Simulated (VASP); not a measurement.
A run of VASP 6.6.1:

File INCAR:

```
PREC = Accurate ; ENCUT = 520
EDIFF = 1E-6 ; ISMEAR = 1
SIGMA = 0.1 ; LREAL = False
LASPH = True ; NELM = 100
ALGO = Normal ; ISIF = 2
LWAVE = False ; LCHARG = True
GGA = PE ; LELF = True
LVHAR = True ; NBANDS = 44
```

Contents of KPOINTS:

```
regular mesh
0
Gamma
  14 14 14
```

The input POSCAR:

```
TiN
1.0
    4.2466795671      0.0000000000      0.0000000000
    0.0000000000      4.2466795671      0.0000000000
    0.0000000000      0.0000000000      4.2466795671
Ti N
4 4
Direct
    0.0000000000      0.0000000000      0.0000000000
    0.0000000000      0.5000000000      0.5000000000
    0.5000000000      0.0000000000      0.5000000000
    0.5000000000      0.5000000000      0.0000000000
    0.5000000000      0.0000000000      0.0000000000
    0.5000000000      0.5000000000      0.5000000000
    0.0000000000      0.0000000000      0.5000000000
    0.0000000000      0.5000000000      0.0000000000
```

Potentials or basis: VASP PAW PBE potentials, release 64 (Ti_sv, N).

Launch:

```sh
$ cat potpaw_PBE.64/Ti_sv/POTCAR potpaw_PBE.64/N/POTCAR > POTCAR
$ mpirun -np 1 vasp_std > vasp.out
```

Hardware: 1 thread of Intel(R) Xeon(R) Platinum 8259CL CPU @ 2.50GHz (Skylake/Cascade Lake) (shared host).

Task: How long does it take, and how much memory?

Result: It took 7.6 min on 1 thread of Intel(R) Xeon(R) Platinum 8259CL CPU @ 2.50GHz (Skylake/Cascade Lake), with other jobs on the host, peak memory 0.39 GiB. Counts: scf iterations 15, k points 120.
